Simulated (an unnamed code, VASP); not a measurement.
## SnO2: VASP beside the unnamed code

File POSCAR:

```
SnO2
1.0
    4.7602164773      0.0000000000      0.0000000000
    0.0000000000      4.7602164773      0.0000000000
    0.0000000000      0.0000000000      3.2005650988
Sn O
2 4
Direct
    0.0000000000      0.0000000000     -0.0273389221
    0.5000000000      0.5000000000      0.5000000000
    0.3058934984      0.3058934984      0.0000000000
    0.1941065016      0.8058934984      0.5000000000
    0.6941065016      0.6941065016      0.0000000000
    0.8058934984      0.1941065016      0.5000000000
```

Contents of INCAR.step1:

```
  ALGO = Normal
  EDIFF = 1E-4
  ENCUT = 520
  GGA = PE
  ISMEAR = 0
  LASPH = T
  LCHARG = F
  LREAL = F
  LWAVE = T
  NBANDS = 35
  NELM = 100
  PREC = Accurate
  SIGMA = 0.05
```

Contents of INCAR.step2:

```
  ALGO = Normal
  EDIFF = 1E-6
  ENCUT = 520
  ISIF = 2
  ISMEAR = 0
  ISTART = 1
  LASPH = T
  LCHARG = F
  LMIXTAU = T
  LREAL = F
  LWAVE = F
  METAGGA = R2SCAN
  NBANDS = 35
  NELM = 100
  PREC = Accurate
  SIGMA = 0.05
```

The input KPOINTS:

```
k-points
0
Gamma
  6 6 8
```

Input for the unnamed code:

```yaml
crystal:
  lattice:
    - [4.7602164794, 0.0, 0.0]
    - [0.0, 4.7602164794, 0.0]
    - [0.0, 0.0, 3.2005650981]
  atoms:
    - { symbol: Sn, position: [0.0, 0.0, -0.0273389221] }
    - { symbol: Sn, position: [0.5, 0.5, 0.5] }
    - { symbol: O, position: [0.3058934983, 0.3058934983, 0.0] }
    - { symbol: O, position: [0.1941065017, 0.8058934983, 0.5] }
    - { symbol: O, position: [0.6941065017, 0.6941065017, 0.0] }
    - { symbol: O, position: [0.8058934983, 0.1941065017, 0.5] }
basis:
  ecutwfc: 500
kpoints:
  mp_grid: { grid: [6, 6, 8] }
hamiltonian:
  xc: r2scan
scf:
  occupations: { method: gaussian, width: 0.05 }
output:
  forces: true
  stress: true
  eigenvalues: true
```

Alike in both runs: task single point; functional r2SCAN; k mesh 6 × 6 × 8; occupations gaussian, width 0.05 eV; no spin polarisation.

|  | VASP | unnamed code |
| --- | --- | --- |
| version | VASP 6.6.1 | unnamed code |
| potentials or method | VASP PAW PBE potentials, release 64 (Sn_d, O) | scalar-relativistic, plane waves, PAW |
| plane-wave cutoff (eV) | 520 | 500 |
| valence electrons in the cell | 52 | 52 |

|  | VASP | unnamed code | unnamed code less VASP |
| --- | --- | --- | --- |
| gap on the k mesh at the Fermi level (eV) | 1.79 | 1.77 | -0.025 |
| least direct gap on the mesh (eV) | 1.79 | 1.77 | -0.025 |
| pressure (GPa) | 1.7 | 0.6 | -1.11 |
| traceless stress, the component that is largest in VASP (GPa) | 0.68 | 0.33 | -0.347 |
| rms of the force components (eV/Å) | 0.527 | 0.503 | -0.0240 |

VASP's potentials were made for PBE, not for r2SCAN. Atom by atom the forces differ by 0.027 eV/Å (rms over components). With one functional, cell and mesh, what is left measures potentials, basis and numerics.

How long it took:

|  | VASP | unnamed code |
| --- | --- | --- |
| wall time | not given | 34 s |
| run on | 1 core | 1 thread |
| processor | AMD EPYC 9R45 (Zen 5) | Arm Neoverse V1 |
| launch command | `mpirun -np 1 vasp_std > vasp.out` | `dft run input.yaml --threads 1 --pin off --max-ram 2560MiB --backend cpu --events-out ev --progress --plain --runs-dir out` |

Each run was timed once on a host shared with other jobs, which can slow it. A run may also have computed things that aren't shown. The unnamed code was a development build.
